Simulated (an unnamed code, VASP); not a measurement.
# Two plane-wave programs on LiTaO2

```xyz
4
Lattice="1.4373 0.8299 5.4153 -1.4373 0.8299 5.4153 0.0000 -1.6597 5.4153" Properties=species:S:1:pos:R:3 pbc="T T T"
Li    0.0000    0.0000    0.0000
Ta    0.0000    0.0000    8.1229
O     0.0000    0.0000    4.1132
O     0.0000    0.0000   12.1326
```

Change from the starting cell: species swapped into the RbPrS2 type (R-3m, No. 166).

Alike in both runs: functional PBE; k mesh 6 × 6 × 6; occupations gaussian, width 0.1 eV; no spin polarisation.

The unnamed code relaxed the structure, and its values are those at the end. VASP's run is a single point on that final structure, the one shown.

|  | VASP | unnamed code |
| --- | --- | --- |
| version | VASP 6.6.1 | unnamed code |
| potentials or method | VASP PAW PBE potentials, release 64 (Li_sv, Ta_pv, O) | scalar-relativistic, plane waves, PAW |
| plane-wave cutoff (eV) | 520 | 420 |
| valence electrons in the cell | 26 | 28 |

|  | VASP | unnamed code | unnamed code less VASP |
| --- | --- | --- | --- |
| gap on the k mesh at the Fermi level (eV) | none | none | - |
| rms of the force components (eV/Å) | 0.032 | 0.010 | -0.0223 |

A gap of «none» marks a metal or a gap that the smearing closes. VASP's potentials hold 26 valence electrons a cell and the unnamed code's 28, so a difference there can come from the potentials and not from the codes.

The k mesh is coarse, so the values compare programs but aren't converged. Neither program's run includes spin-orbit coupling. Noted on VASP's run: the cutoff is under 1.25 times that of the potentials, so the pressure is a little rough.

Run times:

- unnamed code: 22 s of wall time on 1 thread of an Intel Xeon Platinum 8259CL (Skylake/Cascade Lake), started by `dft run input.yaml --threads 1 --pin off --max-ram 2560MiB --backend cpu --events-out ev --progress --plain --runs-dir out`.

Each run was timed once on a shared host, so it is rough. The unnamed code's time covers its whole relaxation, of 8 steps. The unnamed code was a development build. These times show the scale of the cost.
